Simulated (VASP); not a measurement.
**LaAl2SnRu2: single point with r2SCAN**

Crystal: LaAl2SnRu2.

```
CELL_PARAMETERS angstrom
4.55024 0.00000 0.00000
0.00000 4.55024 0.00000
0.00000 0.00000 6.11811
ATOMIC_POSITIONS crystal
La 0.00000 0.00000 0.50000
Sn 0.00000 0.00000 0.00000
Al 0.50000 0.50000 0.25370
Al 0.50000 0.50000 0.74630
Ru 0.00000 0.50000 0.00000
Ru 0.50000 0.00000 0.00000
```

| Property | Result |
| --- | --- |
| Program | VASP 6.6.1 |
| Task | single point |
| Functional | r2SCAN |
| Potentials or basis | VASP PAW PBE potentials, release 64 (La, Sn_d, Al, Ru_sv) |
| Cutoff | 620 eV |
| k mesh | 6 × 6 × 4 |
| Occupations | fermi-dirac, width 0.1 eV |
| Spin | no spin polarisation |

```json
{"Pressure": "10.8 GPa", "Largest force": "0.647 eV/Å", "Band gap on the k mesh": "zero (an odd number of electrons rules out a gap without spin polarisation)"}
```

Forces on the atoms (eV/Å):
```
La   0.000  0.000  0.000
Sn   0.000  0.000  0.000
Al   0.000  0.000 -0.647
Al   0.000  0.000  0.647
Ru   0.000  0.000  0.000
Ru   0.000  0.000  0.000
```

Stress tensor (GPa, compression positive):
```
17.81  0.00  0.00
 0.00 17.81  0.00
 0.00  0.00 -3.21
```

Levels at points of the mesh, in eV from the Fermi level:
```tsv
k point	band 28	band 29	band 30	band 31	band 32	band 33	band 34	band 35
(0.00, 0.00, 0.00)	-1.33	-1.33	-1.18	-0.93	-0.09	0.71	1.13	1.53
(0.50, 0.00, 0.00)	-2.34	-1.78	-0.94	-0.33	0.09	0.35	0.49	1.52
(0.50, 0.50, 0.00)	-1.98	-1.45	-1.35	-1.35	-0.94	0.35	0.35	1.55
(0.00, 0.00, 0.50)	-1.37	-1.33	-1.33	-0.82	-0.11	-0.09	1.62	1.66
(0.50, 0.00, 0.50)	-2.11	-1.63	-1.56	-1.49	0.44	0.85	1.19	1.46
(0.50, 0.50, 0.50)	-2.03	-1.46	-0.95	-0.92	-0.92	0.33	0.33	1.42
```

Run time: 53 min on 1 thread of Intel(R) Xeon(R) Platinum 8259CL CPU @ 2.50GHz (Skylake/Cascade Lake), with other jobs on the host, peak memory 0.47 GiB.

Caveat: the stress differs along the axes, from -3 to 18 GPa; the PAW data sets were made with another functional, which shifts forces and pressure a little; spin-orbit coupling is left out, which moves the levels of the heavy elements.
